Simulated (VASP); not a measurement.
# Hf2S in VASP: notebook, part 2 of 2

VASP 6.6.1.

## Step 3: Relaxation of cell and atoms, PBE

This run uses another cell than the first one.

INCAR

```
SYSTEM = Hf2S
ALGO = Normal
DIPOL = 0.5 0.5 0.355
EDIFF = 1E-7
EDIFFG = -0.01
ENCUT = 500
GGA = PE
GGA_COMPAT = .False.
IBRION = 2
IDIPOL = 3
ISIF = 3
ISMEAR = -1
LASPH = .True.
LCHARG = .False.
LDIPOL = .True.
LREAL = .False.
LWAVE = .False.
NELM = 120
NELMDL = -8
NELMIN = 4
NSW = 32
PREC = Accurate
SIGMA = 0.05
```

KPOINTS

```
k-points
0
Gamma
  15 15 1
  0 0 0
```

POSCAR

```
Hf2S
1.0
    3.2412742519      0.0000000000      0.0000000000
   -1.6206371259      2.8070258428      0.0000000000
    0.0000000000      0.0000000000     30.9680000040
S Hf
1 2
Direct
    0.0000000000      0.0000000000      0.3552053732
    0.3333333333      0.6666666667      0.4116799517
    0.3333333333      0.6666666667      0.2987307948
```

Potentials or basis: VASP PAW PBE potentials, release 64 (S, Hf_pv).

Launch:

```sh
> cat potpaw_PBE.64/S/POTCAR potpaw_PBE.64/Hf_pv/POTCAR > POTCAR
> mpirun -np 1 vasp_std > vasp.out
```

OUTCAR:

```text
SYSTEM = Hf2S
   EDIFF = 1E-7
   EDIFFG = -0.01
   ENCUT = 500
   GGA = PE
   IBRION = 2
   ISIF = 3
   ISMEAR = -1
   LASPH = .True.
   LREAL = .False.
   NELM = 120
   NELMDL = -8
   NELMIN = 4
   NSW = 32
   PREC = Accurate

 ion  position               nearest neighbor table
   1  0.000  0.000  0.355-   3 2.56   3 2.56   3 2.56   2 2.56   2 2.56   2 2.56
   2  0.333  0.667  0.412-   1 2.56   1 2.56   1 2.56   3 3.50
   3  0.333  0.667  0.299-   1 2.56   1 2.56   1 2.56   2 3.50

  LATTYP: Found a hexagonal cell.
 ALAT       =     3.2412742519
 C/A-ratio  =     9.5542671176

  Lattice vectors:

 A1 = (   3.2412742519,   0.0000000000,   0.0000000000)
 A2 = (  -1.6206371259,   2.8070258428,   0.0000000000)
 A3 = (   0.0000000000,   0.0000000000,  30.9680000040)

Analysis of symmetry for initial positions (statically):
=====================================================================
 Subroutine PRICEL returns:
 Original cell was already a primitive cell.

 Routine SETGRP: Setting up the symmetry group for a
 hexagonal supercell.

 Subroutine GETGRP returns: Found 12 space group operations
 (whereof  6 operations were pure point group operations)
 out of a pool of 24 trial point group operations.

The static configuration has the point symmetry C_3v.
 The point group associated with its full space group is D_3h.

Analysis of symmetry for dynamics (positions and initial velocities):
=====================================================================
 Subroutine PRICEL returns:
 Original cell was already a primitive cell.

 Routine SETGRP: Setting up the symmetry group for a
 hexagonal supercell.

 Subroutine GETGRP returns: Found 12 space group operations
 (whereof  6 operations were pure point group operations)
 out of a pool of 24 trial point group operations.

[... 131 lines left out ...]
   IVDW    =     0    specifies the selected vdW correction
   LEPSILON=     F    determine dielectric tensor
   LRPA    =     F    only Hartree local field effects (RPA)
 conjugate gradient relaxation of ions
 non-spin polarized calculation
  energy-cutoff  :      500.00
  volume of cell :      281.76
 maximum number of plane-waves:      7198
 NGX is ok and might be reduce to    24
   NGX = 11   NGY = 11   NGZ =113

--------------------------------------- Ionic step        1  -------------------------------------------

 number of electron      26.0000000 magnetization

 dipolmoment           0.000000      0.000000      0.000000 electrons x Angstroem

 Free energy of the ion-electron system (eV)
  ---------------------------------------------------
  ext. energy  EPLUGINS =         0.00000000
  ---------------------------------------------------
  free energy    TOTEN  =       -24.47716629 eV

  energy without entropy =      -24.43396612  energy(sigma->0) =      -24.45556620

------------------------ aborting loop because EDIFF is reached ----------------------------------------

  FORCE on cell =-STRESS in cart. coord.  units (eV):
  Direction    XX          YY          ZZ          XY          YZ          ZX
  --------------------------------------------------------------------------------------
  -------------------------------------------------------------------------------------
  Total       -0.2597376     -0.2597376     -0.2445687     -0.0000000      0.0000000      0.0000000
  in kB       -1.4769647     -1.4769647     -1.3907083     -0.0000000      0.0000000      0.0000000
  external PRESSURE =      -1.4482126 kB  Pullay stress =       0.0000000 kB
[... 65 lines left out ...]
 number of electron      26.0000001 magnetization

 dipolmoment          -0.000000      0.000000      0.000000 electrons x Angstroem

 Free energy of the ion-electron system (eV)
  ---------------------------------------------------
  ext. energy  EPLUGINS =         0.00000000
  ---------------------------------------------------
  free energy    TOTEN  =       -24.47794268 eV

  energy without entropy =      -24.43534785  energy(sigma->0) =      -24.45664527

 E-fermi :  -2.0718     XC(G=0):  -2.9627

 val. band max:       -2.1038934359   @ k =   0.2667   0.0667   0.0000
 cond. band min:      -2.0593059598   @ k =   0.3333   0.0000   0.0000
 fundamental gap:      0.0445874761
 Fermi energy:        -2.0717634237

 k-point     1 :       0.0000    0.0000    0.0000
  band No.  band energies     occupation
      1     -33.4177      2.00000
      2     -33.2803      2.00000
      3     -32.7627      2.00000
      4     -32.7627      2.00000
      5     -32.7530      2.00000
      6     -32.7530      2.00000
[... 457 lines left out ...]
      4     -33.1955      2.00000
      5     -33.0012      2.00000
      6     -32.9853      2.00000
[... 9 lines left out ...]
     16       0.4850      0.00000
     17       0.5145      0.00000

 [... further k-points ...]

------------------------ aborting loop because EDIFF is reached ----------------------------------------

 vacuum level on the upper side and lower side of the slab       (xc-potential included)        -0.007        -0.007

  FORCE on cell =-STRESS in cart. coord.  units (eV):
  Direction    XX          YY          ZZ          XY          YZ          ZX
  --------------------------------------------------------------------------------------
  -------------------------------------------------------------------------------------
  Total        0.0079838      0.0079838     -0.0133906      0.0000000      0.0000000      0.0000000
  in kB        0.0456434      0.0456434     -0.0765538      0.0000000      0.0000000      0.0000000
  external PRESSURE =       0.0049110 kB  Pullay stress =       0.0000000 kB
[... 18 lines left out ...]
  FREE ENERGIE OF THE ION-ELECTRON SYSTEM (eV)
  ---------------------------------------------------
  free  energy   TOTEN  =       -24.4779426850 eV

  energy  without entropy=      -24.4353478532  energy(sigma->0) =      -24.45664527

 reached required accuracy - stopping structural energy minimisation

 vacuum level on the upper side and lower side of the slab         2.281         2.281
```

OSZICAR:

```text
N       E                     dE             d eps       ncg     rms          rms(c)
DAV:   1     0.114133975696E+03    0.11413E+03   -0.12587E+04  1246   0.111E+03
DAV:   2    -0.152238449128E+02   -0.12936E+03   -0.12859E+03  1339   0.205E+02
DAV:   3    -0.257931967099E+02   -0.10569E+02   -0.10402E+02  1150   0.552E+01
[... 54 lines left out ...]
DAV:  10    -0.244779410564E+02   -0.18007E-05   -0.20844E-07   735   0.106E-03    0.540E-04
DAV:  11    -0.244779419981E+02   -0.94169E-06   -0.12309E-07   775   0.644E-04    0.383E-04
DAV:  12    -0.244779422933E+02   -0.29526E-06   -0.21287E-08   651   0.364E-04    0.290E-04
DAV:  13    -0.244779425862E+02   -0.29285E-06   -0.20373E-08   584   0.251E-04    0.709E-05
DAV:  14    -0.244779426850E+02   -0.98807E-07   -0.18816E-09   476   0.111E-04
   3 F= -.24477943E+02 E0= -.24456645E+02  d E =-.776392E-03
```

CONTCAR:

```text
Hf2S
   1.00000000000000
     3.2353640700347897   -0.0000000000001053    0.0000000000000000
    -1.6176820349675771    2.8019074751636728    0.0000000000000000
    -0.0000000000000000    0.0000000000000000   30.9148303101205961
  S               Hf
     1     2
Direct
     0.0000000000000000    0.0000000000000000    0.3552053732000005
     0.3333333332999970    0.6666666667000030    0.4116365016826009
     0.3333333332999970    0.6666666667000030    0.2987742448174018

  0.00000000E+00  0.00000000E+00  0.00000000E+00
  0.00000000E+00  0.00000000E+00  0.00000000E+00
  0.00000000E+00  0.00000000E+00  0.00000000E+00
```

It took 10 min on 1 thread of Oxide Virtual Turin-like, shared host; peak memory 0.42 GiB.

Results:

```
Free energy                           : -24.4779 eV
Relaxed cell                          : a = 3.235 Å, b = 3.235 Å, c = 30.915 Å, α = 90.00°, β = 90.00°, γ = 120.00°
Space group after relaxing (to 0.1 Å) : P-6m2 (No. 187)
Energy gained by relaxing             : 0.3 meV/atom
Ionic steps                           : 3
Band gap on the k mesh                : zero (bands 13 and 14 overlap by 0.61 eV)
```

Step by step:
| step | energy change (eV) | largest force (eV/Å) | pressure (GPa) | volume (Å³) |
| --- | --- | --- | --- | --- |
| 1 | 0.0000 | 0.0642 | -0.14 | 281.76 |
| 2 | 0.0005 | 0.0898 | 0.19 | 278.31 |
| 3 | -0.0008 | 0.0019 | 0.00 | 280.25 |

Final structure:
```cif
data_structure
_symmetry_space_group_name_H-M 'P 1'
_symmetry_Int_Tables_number 1
_cell_length_a 3.2354
_cell_length_b 3.2354
_cell_length_c 30.9148
_cell_angle_alpha 90.000
_cell_angle_beta 90.000
_cell_angle_gamma 120.000
_cell_volume 280.25
loop_
_atom_site_label
_atom_site_type_symbol
_atom_site_fract_x
_atom_site_fract_y
_atom_site_fract_z
_atom_site_occupancy
S1 S 0.00000 0.00000 0.35521 1
Hf1 Hf 0.33333 0.66667 0.41164 1
Hf2 Hf 0.33333 0.66667 0.29877 1
```

Levels at points of the mesh, in eV from the Fermi level:
| k point | band 9 | band 10 | band 11 | band 12 | band 13 | band 14 | band 15 | band 16 | band 17 |
| --- | --- | --- | --- | --- | --- | --- | --- | --- | --- |
| (0.00, 0.00, 0.00) | -3.75 | -2.93 | -2.93 | -0.98 | -0.55 | 0.80 | 0.91 | 0.91 | 1.62 |

Caveat: the relaxation moved the vacuum too, so the length across it says nothing of the material; spin-orbit coupling is left out, which moves the levels of the heavy elements.

The gap in the log of VASP goes by the Fermi energy; the results here count the filled bands.